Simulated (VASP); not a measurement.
Here is a VASP 6.6.1 calculation.

INCAR

```
ALGO = Normal ; EDIFF = 1E-6
ENCUT = 520 ; GGA = PE
ISIF = 2 ; ISMEAR = -1
LASPH = T ; LCHARG = F
LREAL = F ; LWAVE = F
NBANDS = 15 ; NELM = 80
PREC = Accurate ; SIGMA = 0.02
```

Contents of KPOINTS:

```
k-points
0
Gamma
  8 8 8
```

POSCAR

```
KCl
1.0
    3.7711682906      0.0350718651      0.0000000000
    0.0350718651      3.7711682906      0.0000000000
    0.0000000000      0.0000000000      3.7711682906
K Cl
1 1
Direct
    0.0000000000      0.0000000000      0.0000000000
    0.5000000000      0.5000000000      0.5000000000
```

Potentials or basis: VASP PAW PBE potentials, release 64 (K_sv, Cl).

Run with:

```bash
$ cat potpaw_PBE.64/K_sv/POTCAR potpaw_PBE.64/Cl/POTCAR > POTCAR
$ mpirun -np 1 vasp_std > vasp.out
```

(1) Estimate the pressure.

(2) What does it give for the band gap on the k mesh?

Answers

(1) 1.1 GPa.

(2) 5.03 eV (least direct gap 5.23 eV).

Caveat: the cell differs from its parent crystal (shear xy strain +1.9%); the structure was generated, so it needn't be the stable form of KCl.

Time and hardware: the PBE single point behind this (2 atoms in its input) took 60 s of wall time on one MPI rank of Intel Xeon Platinum 8259CL (Skylake/Cascade Lake). The host was shared, so the time is rough.
